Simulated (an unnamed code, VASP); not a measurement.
# One calculation of Rb3Sn, two programs

INCAR

```
SYSTEM = Rb3Sn
PREC = Accurate
ENCUT = 520
EDIFF = 1E-6
ISMEAR = 0
SIGMA = 0.1
LREAL = .False.
LASPH = .True.
NELM = 80
ALGO = Fast
ISIF = 2
LWAVE = .False.
LCHARG = .False.
GGA = PE
NBANDS = 28
```

Contents of KPOINTS:

```
Automatic mesh
0
Gamma
  8 8 8
  0 0 0
```

The input POSCAR:

```
Rb3Sn
1.0
    0.0000000000      4.6585840000      4.6585840000
    4.6585840000      0.0000000000      4.6585840000
    4.6585840000      4.6585840000      0.0000000000
Rb Sn
3 1
Direct
    0.2500000000      0.2500000000      0.2500000000
    0.7500000000      0.7500000000      0.7500000000
    0.5000000000      0.5000000000      0.5000000000
    0.0000000000      0.0000000000      0.0000000000
```

Input for the unnamed code:

```yaml
crystal:
  lattice:
    - [0.0, 4.658584, 4.658584]
    - [4.658584, 0.0, 4.658584]
    - [4.658584, 4.658584, 0.0]
  atoms:
    - { symbol: Rb, position: [0.25, 0.25, 0.25] }
    - { symbol: Rb, position: [0.75, 0.75, 0.75] }
    - { symbol: Rb, position: [0.5, 0.5, 0.5] }
    - { symbol: Sn, position: [0.0, 0.0, 0.0] }
basis:
  ecutwfc: 420
kpoints:
  mp_grid: { grid: [8, 8, 8] }
hamiltonian:
  xc: pbe
scf:
  occupations: { method: gaussian, width: 0.1 }
  lower_state_search: "off"
output:
  forces: true
  stress: true
  eigenvalues: true
```

Alike in both runs: task single point; functional PBE; k mesh 8 × 8 × 8; occupations gaussian, width 0.1 eV; no spin polarisation.

|  | VASP | unnamed code |
| --- | --- | --- |
| version | VASP 6.6.1 | unnamed code |
| potentials or method | VASP PAW PBE potentials, release 64 (Rb_sv, Sn_d) | scalar-relativistic, plane waves, PAW |
| plane-wave cutoff (eV) | 520 | 420 |
| valence electrons in the cell | 41 | 41 |

|  | VASP | unnamed code | unnamed code less VASP |
| --- | --- | --- | --- |
| gap on the k mesh at the Fermi level (eV) | none | none | - |
| pressure (GPa) | 0.0 | 0.0 | 0.00 |

A gap of «none» marks a metal or a gap that the smearing closes.

Run times:

- unnamed code: 7.5 s of wall time on 1 thread of an Arm Neoverse V1, started by `dft run input.yaml --threads 1 --pin off --max-ram 2560MiB --backend cpu --events-out ev --progress --plain --runs-dir out`.

Each time is that of a single run on a host shared with other jobs, which can slow it. A time includes anything else that the run computed. The unnamed code was a development build.
